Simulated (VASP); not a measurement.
Write the native input for VASP 6.6.1 that does the following.

```
Task                   : single point
Functional             : PBE
Potentials or basis    : VASP PAW PBE potentials, release 64 (Rb_sv)
Cutoff                 : 500 eV
k mesh                 : 6 × 6 × 6
Occupations            : fermi-dirac, width 0.1 eV
Spin                   : no spin polarisation
Dipole correction      : no
Further INCAR settings : ALGO = Normal; EDIFF = 1e-06; NBANDS = 10
```

The structure of Rb lies in POSCAR:

```
Rb
1.0
   -3.0219016808      3.0219016808      2.7931333807
    3.0219016808     -3.0219016808      2.7931333807
    3.0219016808      3.0219016808     -2.7931333807
Rb
1
Direct
    0.0000000000      0.0000000000      0.0000000000
```

The input as run:

INCAR

```
SYSTEM = Rb
PREC = Accurate
ENCUT = 500
EDIFF = 1E-6
ISMEAR = -1
SIGMA = 0.1
LREAL = .False.
LASPH = .True.
NELM = 120
ALGO = Normal
ISIF = 2
LWAVE = .False.
LCHARG = .False.
GGA = PE
NBANDS = 10
GGA_COMPAT = .False.
```

KPOINTS

```
Automatic mesh
0
Gamma
  6 6 6
  0 0 0
```

Potentials or basis: VASP PAW PBE potentials, release 64 (Rb_sv).

Launch:

```sh
$ cat potpaw_PBE.64/Rb_sv/POTCAR > POTCAR
$ mpirun -np 1 vasp_std > vasp.out
```

It gave:

```yaml
Pressure: -0.2 GPa
Band_gap_on_the_k_mesh: zero (an odd number of electrons rules out a gap without spin polarisation)
```

It took 22 s on 1 thread of Intel(R) Xeon(R) Platinum 8259CL CPU @ 2.50GHz (Skylake/Cascade Lake), on a shared host, peak memory 0.23 GiB.
